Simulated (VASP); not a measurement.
# ZrO2 (P1) in VASP: single point with PBE

Aim: the single point of ZrO2 with PBE.

Program: VASP 6.6.1. These are calculated values, not measurements. Logs are shortened: lines on timing, memory, paths and dates and some standing lists are left out, and cuts for length are marked.

### Step 1. The cell of the first run

The typed cell holds 3 atoms: a = 3.585 Å, b = 3.585 Å, c = 3.585 Å, α = 60.00°, β = 60.00°, γ = 60.00°.

### Step 2. Single point, PBE

The input, INCAR:

```
PREC = Accurate ; ENCUT = 600
EDIFF = 1E-6 ; ISMEAR = 0
SIGMA = 0.05 ; LREAL = False
LASPH = True ; NELM = 120
ALGO = Normal ; ISIF = 2
LWAVE = False ; LCHARG = False
GGA = PE ; NBANDS = 19
GGA_COMPAT = False
```

The input, KPOINTS:

```
Automatic mesh
0
Gamma
  10 10 10
```

The input, POSCAR:

```
ZrO2
1.0
    0.0000000000      2.5350000000      2.5350000000
    2.5350000000      0.0000000000      2.5350000000
    2.5350000000      2.5350000000      0.0000000000
Zr O
1 2
Direct
    0.0000000000      0.0000000000      0.0000000000
    0.2823667904      0.2494646024      0.2349812385
    0.7500000000      0.7500000000      0.7500000000
```

Potentials or basis: VASP PAW PBE potentials, release 64 (Zr_sv, O).

Command:

```bash
$ cat potpaw_PBE.64/Zr_sv/POTCAR potpaw_PBE.64/O/POTCAR > POTCAR
$ mpirun -np 1 vasp_std > vasp.out
```

OUTCAR:

```text
PREC = Accurate
   ENCUT = 600
   EDIFF = 1E-6
   ISMEAR = 0
   LREAL = False
   LASPH = True
   NELM = 120
   ISIF = 2
   GGA = PE

 ion  position               nearest neighbor table
   1  0.000  0.000  0.000-   2 2.10   3 2.20   3 2.20   3 2.20   3 2.20   2 2.20   2 2.24   2 2.25

   2  0.282  0.249  0.235-   1 2.10   1 2.20   1 2.24   1 2.25
   3  0.750  0.750  0.750-   1 2.20   1 2.20   1 2.20   1 2.20

  LATTYP: Found a face centered cubic cell.
 ALAT       =     5.0700000000

  Lattice vectors:

 A1 = (   0.0000000000,   2.5350000000,   2.5350000000)
 A2 = (   2.5350000000,   0.0000000000,   2.5350000000)
 A3 = (   2.5350000000,   2.5350000000,   0.0000000000)

Analysis of symmetry for initial positions (statically):
=====================================================================
 Subroutine PRICEL returns:
 Original cell was already a primitive cell.

 Routine SETGRP: Setting up the symmetry group for a
 face centered cubic supercell.

 Subroutine GETGRP returns: Found  1 space group operations
 (whereof  1 operations were pure point group operations)
 out of a pool of 48 trial point group operations.

The static configuration has the point symmetry C_1 .

Analysis of symmetry for dynamics (positions and initial velocities):
=====================================================================
 Subroutine PRICEL returns:
 Original cell was already a primitive cell.

 Routine SETGRP: Setting up the symmetry group for a
 face centered cubic supercell.

 Subroutine GETGRP returns: Found  1 space group operations
 (whereof  1 operations were pure point group operations)
 out of a pool of 48 trial point group operations.

The dynamic configuration has the point symmetry C_1 .

 Subroutine INISYM returns: Found  1 space group operations
 (whereof  1 operations are pure point group operations),
 and found     1 'primitive' translations

----------------------------------------------------------------------------------------

                                     Primitive cell

  volume of cell :      32.5810

  direct lattice vectors                    reciprocal lattice vectors
     0.000000000  2.535000000  2.535000000    -0.197238659  0.197238659  0.197238659
     2.535000000  0.000000000  2.535000000     0.197238659 -0.197238659  0.197238659
     2.535000000  2.535000000  0.000000000     0.197238659  0.197238659 -0.197238659

  length of vectors
     3.585031381  3.585031381  3.585031381     0.341627378  0.341627378  0.341627378

  position of ions in fractional coordinates (direct lattice)
     0.000000000  0.000000000  0.000000000
     0.282366790  0.249464602  0.234981238
     0.750000000  0.750000000  0.750000000

  ion indices of the primitive-cell ions
   primitive index   ion index
                 1           1
                 2           2
                 3           3

----------------------------------------------------------------------------------------

 KPOINTS: Automatic mesh

Automatic generation of k-mesh.
 Grid dimensions read from file:
 generate k-points for:   10   10   10

 Generating k-lattice:

  Cartesian coordinates                     Fractional coordinates (reciprocal lattice)
    -0.019723866  0.019723866  0.019723866     0.100000000  0.000000000  0.000000000
     0.019723866 -0.019723866  0.019723866     0.000000000  0.100000000  0.000000000
     0.019723866  0.019723866 -0.019723866     0.000000000  0.000000000  0.100000000

  Length of vectors
     0.034162738  0.034162738  0.034162738

  Shift w.r.t. Gamma in fractional coordinates (k-lattice)
     0.000000000  0.000000000  0.000000000

 Subroutine IBZKPT returns following result:
 ===========================================

 Found    504 irreducible k-points:

 Following reciprocal coordinates:
            Coordinates               Weight
  0.000000  0.000000  0.000000      1.000000
  0.100000  0.000000  0.000000      2.000000
  0.000000  0.100000  0.000000      2.000000
  0.000000  0.000000  0.100000      2.000000
  0.100000  0.100000  0.100000      2.000000
  0.200000  0.000000  0.000000      2.000000
[... 16 lines left out ...]
  0.000000  0.100000  0.100000      2.000000
  0.100000  0.000000  0.100000      2.000000
 [... further k-points ...]
   k-points           NKPTS =    504   k-points in BZ     NKDIM =    504   number of bands    NBANDS=     19
   number of dos      NEDOS =    301   number of ions     NIONS =      3
   total plane-waves  NPLWV =  27000
   dimension x,y,z NGX =    30 NGY =   30 NGZ =   30
   dimension x,y,z NGXF=    60 NGYF=   60 NGZF=   60
   ions per type =               1   2
   NGX,Y,Z   is equivalent  to a cutoff of  13.91, 13.91, 13.91 a.u.
   NGXF,Y,Z  is equivalent  to a cutoff of  27.82, 27.82, 27.82 a.u.
 SYSTEM =  unknown system
   PREC   = accura    normal or accurate (medium, high low for compatibility)
   ISTART =      0    job   : 0-new  1-cont  2-samecut
   ICHARG =      2    charge: 1-file 2-atom 10-const
   ISPIN  =      1    spin polarized calculation?
   LNONCOLLINEAR =      F non collinear calculations
   LSORBIT =      F    spin-orbit coupling
   LASPH  =      T    aspherical Exc in radial PAW
   ENCUT  =  600.0 eV  44.10 Ry    6.64 a.u.   7.16  7.16  7.16*2*pi/ulx,y,z
   NELM   =    120;   NELMIN=  2; NELMDL= -5     # of ELM steps
   EDIFF  = 0.1E-05   stopping-criterion for ELM
   LREAL  =      F    real-space projection
   EDIFFG = 0.1E-04   stopping-criterion for IOM
   NSW    =      0    number of steps for IOM
   IBRION =     -1    ionic relax: 0-MD 1-quasi-New 2-CG
   NFREE  =      0    steps in history (QN), initial steepest desc. (CG)
   ISIF   =      2    stress and relaxation
   ISYM   =      2    0-nonsym 1-usesym 2-fastsym
   POTIM  = 0.5000    time-step for ionic-motion
   TEBEG  =    0.0;   TEEND  =   0.0 temperature during run
   PSTRESS=    0.0 pullay stress
   NELECT =      24.0000    total number of electrons
   NUPDOWN=      -1.0000    fix difference up-down
   EMIN   =  10.00;   EMAX   =-10.00  energy-range for DOS
   EFERMI =   0.00;   METHOD = LEGACY
   ISMEAR =     0;   SIGMA  =   0.05  broadening in eV -4-tet -1-fermi 0-gaus
   EFERMI_NEDOS =   21; number of points for ismear=-14 and -15
   IALGO  =     38    algorithm
   IMIX   =      4    mixing-type and parameters
     AMIX     =   0.40;   BMIX     =  1.00
     AMIX_MAG =   1.60;   BMIX_MAG =  1.00
  volume/ion in A,a.u.               =      10.86        73.29
  Fermi-wavevector in a.u.,A,eV,Ry     =   1.478509  2.793977 29.742181  2.185989
  Thomas-Fermi vector in A             =   2.592781
   LORBIT       =      0    0 simple, 1 ext, 2 COOP (PROOUT), +10 PAW based schemes
   GGA     = PE    functional components
   LHFCALC =     F    Hartree Fock is set to
   AEXX    =    0.0000 exact exchange contribution
   IVDW    =     0    specifies the selected vdW correction
   LEPSILON=     F    determine dielectric tensor
   LRPA    =     F    only Hartree local field effects (RPA)
 non-spin polarized calculation
 Gauss-broadening in eV      SIGMA  =   0.05
  energy-cutoff  :      600.00
  volume of cell :       32.58
 maximum number of plane-waves:      1106
 NGX is ok and might be reduce to    30
   NGX = 15   NGY = 15   NGZ = 15

 number of electron      23.9999997 magnetization

 Free energy of the ion-electron system (eV)
  ---------------------------------------------------
  ext. energy  EPLUGINS =         0.00000000
  ---------------------------------------------------
  free energy    TOTEN  =       -28.49256417 eV

  energy without entropy =      -28.49256417  energy(sigma->0) =      -28.49256417

 E-fermi :   7.6096     XC(G=0): -11.8443

 val. band max:        7.3653103378   @ k =   0.5000   0.5000   0.0000
 cond. band min:      10.7586198220   @ k =   0.0000   0.0000   0.0000
 fundamental gap:      3.3933094842
 Fermi energy:         7.6095606112

 k-point     1 :       0.0000    0.0000    0.0000
  band No.  band energies     occupation
      1     -40.6649      2.00000
      2     -18.4996      2.00000
      3     -18.4899      2.00000
      4     -18.4877      2.00000
      5     -10.9054      2.00000
      6      -8.2969      2.00000
[... 11 lines left out ...]
     18      17.2545      0.00000
     19      21.6522      0.00000

 k-point     2 :       0.1000    0.0000    0.0000
  band No.  band energies     occupation
      1     -40.6600      2.00000
      2     -18.5838      2.00000
      3     -18.4972      2.00000
      4     -18.4953      2.00000
      5     -10.7397      2.00000
      6      -8.4130      2.00000
[... 11 lines left out ...]
     18      16.9419      0.00000
     19      21.4110      0.00000

 k-point     3 :       0.0000    0.1000    0.0000
  band No.  band energies     occupation
      1     -40.6602      2.00000
      2     -18.5678      2.00000
      3     -18.5051      2.00000
      4     -18.4967      2.00000
      5     -10.7579      2.00000
      6      -8.4024      2.00000
[... 11 lines left out ...]
     18      17.0651      0.00000
     19      21.5863      0.00000

 k-point     4 :       0.0000    0.0000    0.1000
  band No.  band energies     occupation
      1     -40.6602      2.00000
      2     -18.5670      2.00000
      3     -18.5046      2.00000
      4     -18.4951      2.00000
      5     -10.7661      2.00000
      6      -8.3976      2.00000
[... 11 lines left out ...]
     18      17.0894      0.00000
     19      21.7072      0.00000

 k-point     5 :       0.1000    0.1000    0.1000
  band No.  band energies     occupation
      1     -40.6602      2.00000
      2     -18.5671      2.00000
      3     -18.5044      2.00000
      4     -18.4948      2.00000
      5     -10.7671      2.00000
      6      -8.3969      2.00000
[... 11 lines left out ...]
     18      17.0922      0.00000
     19      21.7239      0.00000

 k-point     6 :       0.2000    0.0000    0.0000
  band No.  band energies     occupation
      1     -40.6472      2.00000
      2     -18.7922      2.00000
      3     -18.5161      2.00000
      4     -18.5149      2.00000
      5     -10.3257      2.00000
      6      -8.6750      2.00000
[... 11 lines left out ...]
     18      16.7823      0.00000
     19      20.8242      0.00000

 k-point     7 :       0.0000    0.2000    0.0000
  band No.  band energies     occupation
      1     -40.6477      2.00000
      2     -18.7613      2.00000
      3     -18.5252      2.00000
      4     -18.5143      2.00000
      5     -10.3966      2.00000
      6      -8.6337      2.00000
[... 11 lines left out ...]
     18      16.7114      0.00000
     19      21.0931      0.00000

 k-point     8 :       0.0000    0.0000    0.2000
  band No.  band energies     occupation
      1     -40.6480      2.00000
      2     -18.7540      2.00000
      3     -18.5239      2.00000
      4     -18.5126      2.00000
      5     -10.4283      2.00000
      6      -8.6148      2.00000
[... 256 lines left out ...]
 k-point    20 :       0.0000    0.0000    0.5000
  band No.  band energies     occupation
      1     -40.6157      2.00000
      2     -19.1914      2.00000
      3     -18.5736      2.00000
      4     -18.5580      2.00000
      5     -10.0002      2.00000
      6      -8.6038      2.00000
[... 11 lines left out ...]
     18      16.5648      0.00000
     19      21.5931      0.00000

 k-point    21 :       0.5000    0.5000    0.5000
  band No.  band energies     occupation
      1     -40.6158      2.00000
      2     -19.1891      2.00000
      3     -18.5732      2.00000
      4     -18.5576      2.00000
      5     -10.0087      2.00000
      6      -8.6003      2.00000
[... 11 lines left out ...]
     18      16.5822      0.00000
     19      21.5999      0.00000

 k-point    22 :       0.1000    0.1000    0.0000
  band No.  band energies     occupation
      1     -40.6586      2.00000
      2     -18.5810      2.00000
      3     -18.5111      2.00000
      4     -18.5076      2.00000
      5     -10.7069      2.00000
      6      -8.4400      2.00000
[... 11 lines left out ...]
     18      16.9608      0.00000
     19      21.6322      0.00000

 k-point    23 :       0.0000    0.1000    0.1000
  band No.  band energies     occupation
      1     -40.6586      2.00000
      2     -18.5816      2.00000
      3     -18.5131      2.00000
      4     -18.5059      2.00000
      5     -10.7054      2.00000
      6      -8.4392      2.00000
[... 11 lines left out ...]
     18      16.9744      0.00000
     19      21.6099      0.00000

 k-point    24 :       0.1000    0.0000    0.1000
  band No.  band energies     occupation
      1     -40.6586      2.00000
      2     -18.5815      2.00000
      3     -18.5127      2.00000
      4     -18.5062      2.00000
      5     -10.7055      2.00000
      6      -8.4392      2.00000
[... 11 lines left out ...]
     18      16.9735      0.00000
     19      21.6113      0.00000

 [... further k-points ...]
[... 5 lines left out ...]
  --------------------------------------------------------------------------------------
  -------------------------------------------------------------------------------------
  Total        1.5462962      1.5526395      1.6312162     -0.6380338      0.3400903     -0.3717015
  in kB       76.0395221     76.3514577     80.2154861    -31.3754822     16.7240293    -18.2785194
  external PRESSURE =      77.5354886 kB  Pullay stress =       0.0000000 kB

 VOLUME and BASIS-vectors are now :
 -----------------------------------------------------------------------------
  energy-cutoff  :      600.00
  volume of cell :       32.58
      direct lattice vectors                 reciprocal lattice vectors
     0.000000000  2.535000000  2.535000000    -0.197238659  0.197238659  0.197238659
     2.535000000  0.000000000  2.535000000     0.197238659 -0.197238659  0.197238659
     2.535000000  2.535000000  0.000000000     0.197238659  0.197238659 -0.197238659

 POSITION                                       TOTAL-FORCE (eV/Angst)
 -----------------------------------------------------------------------------------
      0.00000      0.00000      0.00000        -0.195839      0.200820      0.268929
      1.22807      1.31148      1.34819         0.537481     -0.578407     -0.946990
      3.80250      3.80250      3.80250        -0.341642      0.377587      0.678062
 -----------------------------------------------------------------------------------
    total drift:                               -0.000012      0.000012      0.000015

  FREE ENERGIE OF THE ION-ELECTRON SYSTEM (eV)
  ---------------------------------------------------
  free  energy   TOTEN  =       -28.4925641671 eV

  energy  without entropy=      -28.4925641671  energy(sigma->0) =      -28.49256417
```

Wall time 6.2 min (1 thread of Intel Xeon 6975P-C, shared host); peak memory 0.46 GiB.

What came out:

```yaml
Free_energy: -28.4926 eV
Pressure: 7.8 GPa
Largest_force: 1.233 eV/Å
Band_gap_on_the_k_mesh: 3.39 eV, indirect (least direct gap 3.83 eV)
```

Forces in eV/Å, atoms in the order of the input:
```
Zr  -0.196  0.201  0.269
O    0.537 -0.578 -0.947
O   -0.342  0.378  0.678
```

Stress tensor (GPa, compression positive):
```
 7.60 -3.14 -1.83
-3.14  7.64  1.67
-1.83  1.67  8.02
```

Caveat: forces of over 1 eV/Å act on the atoms, so gaps and moduli don't describe the material at rest. As with any semilocal functional, this PBE gap is likely too small.
